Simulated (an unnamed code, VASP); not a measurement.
## Two plane-wave programs on Ti

The input POSCAR:

```
Ti
1.0
    3.0036000000      0.0000000000      0.0000000000
   -1.5018000000      2.6011939028      0.0000000000
    0.0000000000      0.0000000000      5.1950000000
Ti
2
Direct
    0.3333333333      0.6666666667      0.2500000000
    0.6666666667      0.3333333333      0.7500000000
```

INCAR.step1

```
  PREC = Accurate
  ENCUT = 520
  ISMEAR = 1
  SIGMA = 0.05
  LREAL = False
  LASPH = True
  NELM = 60
  NBANDS = 19
  GGA = PE
  ALGO = Normal
  EDIFF = 1E-4
  LWAVE = True
  LCHARG = False
```

Contents of INCAR.step2:

```
  PREC = Accurate
  ENCUT = 520
  EDIFF = 1E-6
  ISMEAR = 1
  SIGMA = 0.05
  LREAL = False
  LASPH = True
  NELM = 60
  ALGO = Normal
  ISIF = 2
  LWAVE = False
  LCHARG = False
  METAGGA = R2SCAN
  LMIXTAU = True
  NBANDS = 19
  ISTART = 1
```

The input KPOINTS:

```
Automatic mesh
0
Gamma
  18 18 10
```

Input for the unnamed code:

```yaml
crystal:
  lattice:
    - [3.0036, 0.0, 0.0]
    - [-1.5018, 2.6011939028, 0.0]
    - [0.0, 0.0, 5.195]
  atoms:
    - { symbol: Ti, position: [0.3333333333, 0.6666666667, 0.25] }
    - { symbol: Ti, position: [0.6666666667, 0.3333333333, 0.75] }
basis:
  ecutwfc: 520.0
kpoints:
  mp_grid: { grid: [18, 18, 10] }
hamiltonian:
  xc: r2scan
scf:
  occupations: { method: cold, width: 0.05 }
output:
  forces: true
  stress: true
  eigenvalues: true
```

Alike in both runs: task single point; functional r2SCAN; k mesh 18 × 18 × 10; no spin polarisation.

```csv
,VASP,unnamed code
version,VASP 6.6.1,unnamed code
potentials or method,"VASP PAW PBE potentials, release 64 (Ti_sv)","scalar-relativistic, plane waves, PAW"
plane-wave cutoff (eV),520,520
occupations,"methfessel-paxton of order 1, width 0.05 eV","cold, width 0.05 eV"
valence electrons in the cell,24,24
```

|  | VASP | unnamed code | unnamed code less VASP |
| --- | --- | --- | --- |
| gap on the k mesh at the Fermi level (eV) | none | none | - |
| pressure (GPa) | -13.7 | -13.9 | -0.23 |
| traceless stress, the component that is largest in VASP (GPa) | -6.11 | -6.04 | +0.076 |

VASP's potentials were made for PBE, not for r2SCAN. A gap of «none» marks a metal or a gap that the smearing closes.

Cost of the runs:

|  | unnamed code | VASP |
| --- | --- | --- |
| wall time | 16 s | not given |
| run on | 1 thread | 1 core |
| processor | Arm Neoverse V2 | Intel Xeon 6975P-C (Granite Rapids) |
| launch command | `dft run input.yaml --threads 1 --pin off --max-ram 2048MiB --backend cpu --events-out ev --progress --plain --runs-dir out` | `mpirun -np 1 vasp_std > vasp.out` |

Each run was timed once on a shared host, so it is rough. A run may also have computed things that aren't shown. The unnamed code was a development build. These times show the scale of the cost.
